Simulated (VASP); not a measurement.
Here is a VASP 6.6.1 calculation.

The input INCAR:

```
SYSTEM = Ti3Te3Mo2
PREC = Accurate ; ENCUT = 500
EDIFF = 1E-6 ; ISMEAR = 0
SIGMA = 0.2 ; LREAL = .FALSE.
LASPH = .TRUE. ; NELM = 120
ALGO = Normal ; ISIF = 2
LWAVE = .FALSE. ; LCHARG = .TRUE.
GGA = PE ; LELF = .TRUE.
LVHAR = .TRUE. ; NBANDS = 51
GGA_COMPAT = .FALSE.
```

The input KPOINTS:

```
Automatic mesh
0
G
  3 3 3
  0 0 0
```

File POSCAR:

```
Ti3Te3Mo2
1.0
    4.1921584362      2.4203438016      4.0920568433
   -4.1921584362      2.4203438016      4.0920568433
    0.0000000000     -4.8406876032      4.0920568433
Ti Te Mo
3 3 2
Direct
    0.3055867815      0.3055867815      0.3055867815
    0.6944132185      0.6944132185      0.6944132185
    0.5000000000      0.5000000000      0.5000000000
    0.0000000000      0.0000000000      0.5000000000
    0.5000000000      0.0000000000      0.0000000000
    0.0000000000      0.5000000000      0.0000000000
    0.0859356051      0.0859356051      0.0859356051
    0.9140643949      0.9140643949      0.9140643949
```

Potentials or basis: VASP PAW PBE potentials, release 64 (Ti_sv, Te, Mo_sv).

Launch:

```bash
$ cat potpaw_PBE.64/Ti_sv/POTCAR potpaw_PBE.64/Te/POTCAR potpaw_PBE.64/Mo_sv/POTCAR > POTCAR
$ mpirun -np 1 vasp_std > vasp.out
```

Predict the pressure.

0.3 GPa.

What does it give for the band gap on the k mesh?

Zero (bands 41 and 42 overlap by 0.11 eV).

Predict the largest force.

0.398 eV/Å.

Stress tensor (GPa, compression positive):
```
0.24 0.00 0.00
0.00 0.24 0.00
0.00 0.00 0.51
```

Caveat: spin-orbit coupling is left out, which moves the levels of the heavy elements.

Cost: the PBE single point behind this (8 atoms in its input) took 4.4 min of wall time on one MPI rank of Intel Xeon 8481C. The host was shared with other jobs.
